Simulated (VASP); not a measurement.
# C21O in VASP: further runs

The runs below take C21O through single point, with PBE+D3(BJ).

Program: VASP 6.6.1. These are calculated values, not measurements. Logs are shortened: lines on timing, memory, paths and dates and some standing lists are left out, and cuts for length are marked.

### Step 1. The cell of the first run

The cell holds a slab with vacuum, 22 atoms: a = 5.030 Å, b = 3.557 Å, c = 23.425 Å, α = 90.00°, β = 90.00°, γ = 90.00°.

### Step 2. Single point, PBE+D3(BJ)

Contents of INCAR:

```
  PREC = Accurate
  ENCUT = 520
  EDIFF = 1E-6
  ISMEAR = 0
  SIGMA = 0.05
  LREAL = Auto
  LASPH = T
  NELM = 100
  ALGO = Normal
  ISIF = 2
  LWAVE = F
  LCHARG = F
  LDIPOL = T
  IDIPOL = 3
  DIPOL = 0.5 0.5 0.302
  GGA = PE
  IVDW = 12
  NBANDS = 62
```

Contents of KPOINTS:

```
regular mesh
0
Gamma
  5 8 1
```

Contents of POSCAR:

```
C21O
1.0
    5.0304222913      0.0000000000      0.0000000000
    0.0000000000      3.5570457144      0.0000000000
    0.0000000000      0.0000000000     23.4251415636
C O
21 1
Direct
    0.2500000000      0.0000000000      0.1707567055
    0.7500000000      0.0000000000      0.1707567055
    0.0000000000      0.2500000000      0.1707567055
    0.5000000000      0.2500000000      0.1707567055
    0.0000000000      0.5000000000      0.2244428517
    0.5000000000      0.5000000000      0.2244428517
    0.2500000000      0.7500000000      0.2244428517
    0.7500000000      0.7500000000      0.2244428517
    0.2500000000      0.0023818349      0.2779881475
    0.7500000000      0.0023818349      0.2779881475
    0.0000000000      0.2476181651      0.2779881475
    0.5000000000      0.2476181651      0.2779881475
    0.0000000000      0.5094747643      0.3331640773
    0.5000000000      0.5094747643      0.3331640773
    0.2500000000      0.7405252357      0.3331640773
    0.7500000000      0.7405252357      0.3331640773
    0.2500000000      0.0286707462      0.3788724836
    0.7500000000      0.0286707462      0.3788724836
    0.0000000000      0.2213292538      0.3788724836
    0.5000000000      0.2213292538      0.3788724836
    0.5000000000      0.0286707462      0.5731082362
    0.5000000000      0.0286707462      0.5240156833
```

Potentials or basis: VASP PAW PBE potentials, release 64 (C, O).

On the command line:

```console
$ cat potpaw_PBE.64/C/POTCAR potpaw_PBE.64/O/POTCAR > POTCAR
$ mpirun -np 1 vasp_std > vasp.out
```

OUTCAR:

```text
PREC = Accurate
   ENCUT = 520
   EDIFF = 1E-6
   ISMEAR = 0
   LREAL = Auto
   LASPH = T
   NELM = 100
   ISIF = 2
   GGA = PE
   IVDW = 12
 IVDW          = 12

 ion  position               nearest neighbor table
   1  0.250  0.000  0.171-   3 1.54   4 1.54   7 1.54
   2  0.750  0.000  0.171-   3 1.54   4 1.54   8 1.54
   3  0.000  0.250  0.171-   1 1.54   2 1.54   5 1.54
   4  0.500  0.250  0.171-   1 1.54   2 1.54   6 1.54
   5  0.000  0.500  0.224-   7 1.54   8 1.54   3 1.54  11 1.54
   6  0.500  0.500  0.224-   7 1.54   8 1.54   4 1.54  12 1.54
   7  0.250  0.750  0.224-   5 1.54   6 1.54   1 1.54   9 1.54
   8  0.750  0.750  0.224-   5 1.54   6 1.54   2 1.54  10 1.54
   9  0.250  0.002  0.278-  11 1.53  12 1.53   7 1.54  15 1.59
  10  0.750  0.002  0.278-  11 1.53  12 1.53   8 1.54  16 1.59
  11  0.000  0.248  0.278-   9 1.53  10 1.53   5 1.54  13 1.59
  12  0.500  0.248  0.278-   9 1.53  10 1.53   6 1.54  14 1.59
  13  0.000  0.509  0.333-  19 1.48  16 1.50  15 1.50  11 1.59
  14  0.500  0.509  0.333-  20 1.48  16 1.50  15 1.50  12 1.59
  15  0.250  0.741  0.333-  17 1.48  14 1.50  13 1.50   9 1.59
  16  0.750  0.741  0.333-  18 1.48  14 1.50  13 1.50  10 1.59
  17  0.250  0.029  0.379-  19 1.43  20 1.43  15 1.48
  18  0.750  0.029  0.379-  19 1.43  20 1.43  16 1.48
  19  0.000  0.221  0.379-  17 1.43  18 1.43  13 1.48
  20  0.500  0.221  0.379-  17 1.43  18 1.43  14 1.48
  21  0.500  0.029  0.573-  22 1.15
  22  0.500  0.029  0.524-  21 1.15

  LATTYP: Found a simple orthorhombic cell.
 ALAT       =     3.5570457144
 B/A-ratio  =     1.4142135624
 C/A-ratio  =     6.5855610089

  Lattice vectors:

 A1 = (   0.0000000000,  -3.5570457144,   0.0000000000)
 A2 = (   5.0304222913,   0.0000000000,   0.0000000000)
 A3 = (   0.0000000000,   0.0000000000,  23.4251415636)

Analysis of symmetry for initial positions (statically):
=====================================================================
 Subroutine PRICEL returns:
 Original cell was already a primitive cell.

 Routine SETGRP: Setting up the symmetry group for a
 simple orthorhombic supercell.

 Subroutine GETGRP returns: Found  2 space group operations
 (whereof  2 operations were pure point group operations)
 out of a pool of  8 trial point group operations.

The static configuration has the point symmetry C_1h.

Analysis of symmetry for dynamics (positions and initial velocities):
=====================================================================
 Subroutine PRICEL returns:
 Original cell was already a primitive cell.

 Routine SETGRP: Setting up the symmetry group for a
 simple orthorhombic supercell.

 Subroutine GETGRP returns: Found  2 space group operations
 (whereof  2 operations were pure point group operations)
 out of a pool of  8 trial point group operations.

The dynamic configuration has the point symmetry C_1h.

 Subroutine INISYM returns: Found  2 space group operations
 (whereof  2 operations are pure point group operations),
 and found     1 'primitive' translations

----------------------------------------------------------------------------------------

                                     Primitive cell

  volume of cell :     419.1564

  direct lattice vectors                    reciprocal lattice vectors
     5.030422291  0.000000000  0.000000000     0.198790468  0.000000000  0.000000000
     0.000000000  3.557045714  0.000000000     0.000000000  0.281132175  0.000000000
     0.000000000  0.000000000 23.425141564     0.000000000  0.000000000  0.042689176

  length of vectors
     5.030422291  3.557045714 23.425141564     0.198790468  0.281132175  0.042689176

  position of ions in fractional coordinates (direct lattice)
     0.250000000  0.000000000  0.170756705
     0.750000000  0.000000000  0.170756705
     0.000000000  0.250000000  0.170756705
     0.500000000  0.250000000  0.170756705
     0.000000000  0.500000000  0.224442852
     0.500000000  0.500000000  0.224442852
[... 14 lines left out ...]
     0.500000000  0.028670746  0.573108236
     0.500000000  0.028670746  0.524015683

  ion indices of the primitive-cell ions
   primitive index   ion index
                 1           1
                 2           2
                 3           3
                 4           4
                 5           5
                 6           6
[... 14 lines left out ...]
                21          21
                22          22

----------------------------------------------------------------------------------------

 KPOINTS: regular mesh

Automatic generation of k-mesh.
 Grid dimensions read from file:
 generate k-points for:    5    8    1

 Generating k-lattice:

  Cartesian coordinates                     Fractional coordinates (reciprocal lattice)
     0.039758094  0.000000000  0.000000000     0.200000000  0.000000000  0.000000000
     0.000000000  0.035141522  0.000000000     0.000000000  0.125000000  0.000000000
     0.000000000  0.000000000  0.042689176     0.000000000  0.000000000  1.000000000

  Length of vectors
     0.039758094  0.035141522  0.042689176

  Shift w.r.t. Gamma in fractional coordinates (k-lattice)
     0.000000000  0.000000000  0.000000000

 Subroutine IBZKPT returns following result:
 ===========================================

 Found     15 irreducible k-points:

 Following reciprocal coordinates:
            Coordinates               Weight
  0.000000  0.000000  0.000000      1.000000
  0.200000  0.000000  0.000000      2.000000
  0.400000  0.000000  0.000000      2.000000
  0.000000  0.125000  0.000000      2.000000
  0.200000  0.125000  0.000000      4.000000
  0.400000  0.125000  0.000000      4.000000
  0.000000  0.250000  0.000000      2.000000
  0.200000  0.250000  0.000000      4.000000
  0.400000  0.250000  0.000000      4.000000
  0.000000  0.375000  0.000000      2.000000
  0.200000  0.375000  0.000000      4.000000
  0.400000  0.375000  0.000000      4.000000
  0.000000  0.500000  0.000000      1.000000
  0.200000  0.500000  0.000000      2.000000
  0.400000  0.500000  0.000000      2.000000
   k-points           NKPTS =     15   k-points in BZ     NKDIM =     15   number of bands    NBANDS=     62
   number of dos      NEDOS =    301   number of ions     NIONS =     22
   total plane-waves  NPLWV = 201600
   dimension x,y,z NGX =    40 NGY =   28 NGZ =  180
   dimension x,y,z NGXF=    80 NGYF=   56 NGZF=  360
   ions per type =              21   1
   NGX,Y,Z   is equivalent  to a cutoff of  13.22, 13.09, 12.77 a.u.
   NGXF,Y,Z  is equivalent  to a cutoff of  26.44, 26.17, 25.55 a.u.
 SYSTEM =  unknown system
   PREC   = accura    normal or accurate (medium, high low for compatibility)
   ISTART =      0    job   : 0-new  1-cont  2-samecut
   ICHARG =      2    charge: 1-file 2-atom 10-const
   ISPIN  =      1    spin polarized calculation?
   LNONCOLLINEAR =      F non collinear calculations
   LSORBIT =      F    spin-orbit coupling
   LASPH  =      T    aspherical Exc in radial PAW
   ENCUT  =  520.0 eV  38.22 Ry    6.18 a.u.   9.35  6.61 43.56*2*pi/ulx,y,z
   NELM   =    100;   NELMIN=  2; NELMDL= -5     # of ELM steps
   EDIFF  = 0.1E-05   stopping-criterion for ELM
   LREAL  =      T    real-space projection
   EDIFFG = 0.1E-04   stopping-criterion for IOM
   NSW    =      0    number of steps for IOM
   IBRION =     -1    ionic relax: 0-MD 1-quasi-New 2-CG
   NFREE  =      0    steps in history (QN), initial steepest desc. (CG)
   ISIF   =      2    stress and relaxation
   ISYM   =      2    0-nonsym 1-usesym 2-fastsym
   POTIM  = 0.5000    time-step for ionic-motion
   TEBEG  =    0.0;   TEEND  =   0.0 temperature during run
   PSTRESS=    0.0 pullay stress
   NELECT =      90.0000    total number of electrons
   NUPDOWN=      -1.0000    fix difference up-down
   EMIN   =  10.00;   EMAX   =-10.00  energy-range for DOS
   EFERMI =   0.00;   METHOD = LEGACY
   ISMEAR =     0;   SIGMA  =   0.05  broadening in eV -4-tet -1-fermi 0-gaus
   EFERMI_NEDOS =   21; number of points for ismear=-14 and -15
   IALGO  =     38    algorithm
   IMIX   =      4    mixing-type and parameters
     AMIX     =   0.40;   BMIX     =  1.00
     AMIX_MAG =   1.60;   BMIX_MAG =  1.00
  volume/ion in A,a.u.               =      19.05       128.57
  Fermi-wavevector in a.u.,A,eV,Ry     =   0.980310  1.852518 13.075315  0.961009
  Thomas-Fermi vector in A             =   2.111231
   LORBIT       =      0    0 simple, 1 ext, 2 COOP (PROOUT), +10 PAW based schemes
   GGA     = PE    functional components
   LHFCALC =     F    Hartree Fock is set to
   AEXX    =    0.0000 exact exchange contribution
   IVDW    =    12    specifies the selected vdW correction
   LEPSILON=     F    determine dielectric tensor
   LRPA    =     F    only Hartree local field effects (RPA)
 non-spin polarized calculation
 Gauss-broadening in eV      SIGMA  =   0.05
  energy-cutoff  :      520.00
  volume of cell :      419.16
 maximum number of plane-waves:     11336
 NGX is ok and might be reduce to    40

 dipolmoment           0.000000      0.000000      0.116869 electrons x Angstroem

 number of electron      90.0000002 magnetization

 dipolmoment           0.000000      0.000000     -0.037290 electrons x Angstroem

 Free energy of the ion-electron system (eV)
  ---------------------------------------------------
  ext. energy  EPLUGINS =         0.00000000
  ---------------------------------------------------
  free energy    TOTEN  =      -183.33121958 eV

  energy without entropy =     -183.32614688  energy(sigma->0) =     -183.32868323

 E-fermi :  -1.1013     XC(G=0):  -5.1985

 val. band max:       -1.1156090232   @ k =   0.4000   0.5000   0.0000
 cond. band min:      -1.0582450769   @ k =   0.4000   0.5000   0.0000
 fundamental gap:      0.0573639463
 Fermi energy:        -1.1012664377

 k-point     1 :       0.0000    0.0000    0.0000
  band No.  band energies     occupation
      1     -25.0792      2.00000
      2     -22.6205      2.00000
      3     -20.7465      2.00000
      4     -18.1739      2.00000
      5     -18.1739      2.00000
      6     -17.7085      2.00000
[... 49 lines left out ...]
     56       4.3401      0.00000
     57       4.3718      0.00000

 k-point     2 :       0.2000    0.0000    0.0000
  band No.  band energies     occupation
      1     -25.0790      2.00000
      2     -22.4369      2.00000
      3     -20.5669      2.00000
      4     -19.7324      2.00000
      5     -17.9247      2.00000
      6     -17.5354      2.00000
[... 49 lines left out ...]
     56       4.6006      0.00000
     57       4.8275      0.00000

 k-point     3 :       0.4000    0.0000    0.0000
  band No.  band energies     occupation
      1     -25.0786      2.00000
      2     -21.8882      2.00000
      3     -20.9816      2.00000
      4     -20.0304      2.00000
      5     -19.1444      2.00000
      6     -17.0182      2.00000
[... 653 lines left out ...]
  band No.  band energies     occupation
      1     -25.0463      2.00000
      2     -20.3323      2.00000
      3     -20.0162      2.00000
      4     -18.5311      2.00000
      5     -18.3275      2.00000
      6     -17.8010      2.00000
[... 49 lines left out ...]
     56       6.7027      0.00000
     57       6.8168      0.00000

 k-point    15 :       0.4000    0.5000    0.0000
  band No.  band energies     occupation
      1     -25.0461      2.00000
      2     -19.8031      2.00000
      3     -19.4912      2.00000
      4     -18.9387      2.00000
      5     -18.6372      2.00000
      6     -18.0186      2.00000
[... 49 lines left out ...]
     56       6.8312      0.00000
     57       7.0872      0.00000
 [bands above 57 left out]

------------------------ aborting loop because EDIFF is reached ----------------------------------------

 vacuum level on the upper side and lower side of the slab       (xc-potential included)        -0.191         0.178

 Edisp (eV)   -3.09745

 E8    (eV) :    -0.9281

  FORCE on cell =-STRESS in cart. coord.  units (eV):
  Direction    XX          YY          ZZ          XY          YZ          ZX
  --------------------------------------------------------------------------------------
  -------------------------------------------------------------------------------------
  Total      -8.24527    11.23481    -5.40475     0.00000    -0.01965     0.00000
  in kB     -31.51662    42.94376   -20.65904     0.00000    -0.07509     0.00000
  external pressure =       -3.08 kB  Pullay stress =        0.00 kB

 VOLUME and BASIS-vectors are now :
 -----------------------------------------------------------------------------
  energy-cutoff  :      520.00
  volume of cell :      419.16
      direct lattice vectors                 reciprocal lattice vectors
     5.030422291  0.000000000  0.000000000     0.198790468  0.000000000  0.000000000
     0.000000000  3.557045714  0.000000000     0.000000000  0.281132175  0.000000000
     0.000000000  0.000000000 23.425141564     0.000000000  0.000000000  0.042689176

 POSITION                                       TOTAL-FORCE (eV/Angst)
 -----------------------------------------------------------------------------------
      1.25761      0.00000      4.00000        -0.000766      4.258904      0.939330
      3.77282      0.00000      4.00000         0.000766      4.258904      0.939330
      0.00000      0.88926      4.00000         0.000000     -4.260538      0.940528
      2.51521      0.88926      4.00000         0.000000     -4.259170      0.938690
      0.00000      1.77852      5.25761         0.000000      1.060508     -0.984087
      2.51521      1.77852      5.25761         0.000000      1.061822     -0.978237
[... 14 lines left out ...]
      2.51521      0.10198     13.42514         0.000000      0.010700     -0.730673
      2.51521      0.10198     12.27514         0.000000     -0.006286      0.729838
 -----------------------------------------------------------------------------------
    total drift:                               -0.000000      0.012281     -0.009295

  FREE ENERGIE OF THE ION-ELECTRON SYSTEM (eV)
  ---------------------------------------------------
  free  energy   TOTEN  =      -186.4286717023 eV

  energy  without entropy=     -186.4235989970  energy(sigma->0) =     -186.42613535

 vacuum level on the upper side and lower side of the slab         4.543         4.920
```

Run time: 26 min. Hardware: 1 thread of AMD EPYC 7R13, shared host; peak memory 0.6 GiB.

Results:

- Free energy: -186.4287 eV
- Largest force: 4.363 eV/Å
- Band gap on the k mesh: zero (bands 45 and 46 overlap by 0.03 eV)
- Dispersion energy per atom: -0.141 eV

Forces in eV/Å, atoms in the order of the input:
```
C   -0.001  4.259  0.939
C    0.001  4.259  0.939
C    0.000 -4.261  0.941
C    0.000 -4.259  0.939
C    0.000  1.061 -0.984
C    0.000  1.062 -0.978
C    0.000 -1.062 -0.981
C    0.000 -1.062 -0.981
C    0.000 -0.014  0.010
C    0.000 -0.014  0.010
C    0.000  0.013  0.015
C    0.000  0.013  0.005
C    0.000  0.007 -0.015
C    0.000 -0.004 -0.005
C    0.004 -0.004 -0.009
C   -0.004 -0.004 -0.009
C    0.000  0.000  0.039
C    0.000  0.000  0.039
C    0.000  0.003  0.063
C    0.000  0.004  0.023
C    0.000  0.011 -0.731
O    0.000 -0.006  0.730
```

(Continued in part 2 of 2.)

The gap in the log of VASP goes by the Fermi energy; the results here count the filled bands.